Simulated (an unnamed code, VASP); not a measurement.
# Co: VASP beside the unnamed code

File INCAR:

```
PREC = Accurate
ENCUT = 520
EDIFF = 1E-7
ISMEAR = -1
SIGMA = 0.1
LREAL = F
LASPH = T
NELM = 80
ALGO = Normal
ISIF = 2
LWAVE = F
LCHARG = F
NBANDS = 16
```

KPOINTS

```
regular mesh
0
Gamma
  25 25 13
```

The input POSCAR:

```
Co
1.0
    2.3671380643      0.0000000000      0.0000000000
   -1.1835690321      2.0500016980      0.0000000000
    0.0000000000      0.0000000000      3.8134429090
Co
2
Direct
    0.3333333333      0.6666666667      0.2500000000
    0.6666666667      0.3333333333      0.7500000000
```

Input for the unnamed code:

```yaml
crystal:
  lattice:
    - [2.3671380619, 0.0, 0.0]
    - [-1.1835690309, 2.0500016959, 0.0]
    - [0.0, 0.0, 3.8134428943]
  atoms:
    - { symbol: Co, position: [0.3333333333, 0.6666666667, 0.25] }
    - { symbol: Co, position: [0.6666666667, 0.3333333333, 0.75] }
hamiltonian:
  xc: lda
  pseudopotentials:
    kind: paw
    paw:
      Co: "pseudopotentials/Co.paw"
basis:
  ecutwfc: 420
  fft_grid_basis: typed
kpoints:
  mp_grid: { grid: [25, 25, 13], shift: [0, 0, 0] }
magnetization:
  spin_polarized: false
scf:
  occupations: { method: fermi_dirac, width: 0.1 }
output:
  stress: true
```

Alike in both runs: task single point; functional LDA; k mesh 25 × 25 × 13; occupations fermi-dirac, width 0.1 eV; no spin polarisation.

|  | VASP | unnamed code |
| --- | --- | --- |
| version | VASP 6.6.1 | unnamed code |
| potentials or method | VASP PAW LDA potentials, release 64 (Co), cutoff 520 eV | plane waves (420 eV) with PAW, scalar-relativistic |
| valence electrons in the cell | 18 | 34 |

|  | VASP | unnamed code | unnamed code less VASP |
| --- | --- | --- | --- |
| pressure (GPa) | 12.8 | 13.9 | +1.10 |
| traceless stress, the component that is largest in VASP (GPa) | 0.15 | 0.23 | +0.085 |

LDA's correlation is that of Perdew and Zunger in VASP and of Perdew and Wang (1992) in the unnamed code. VASP's potentials hold 18 valence electrons a cell and the unnamed code's 34, so a difference there can come from the potentials and not from the codes.
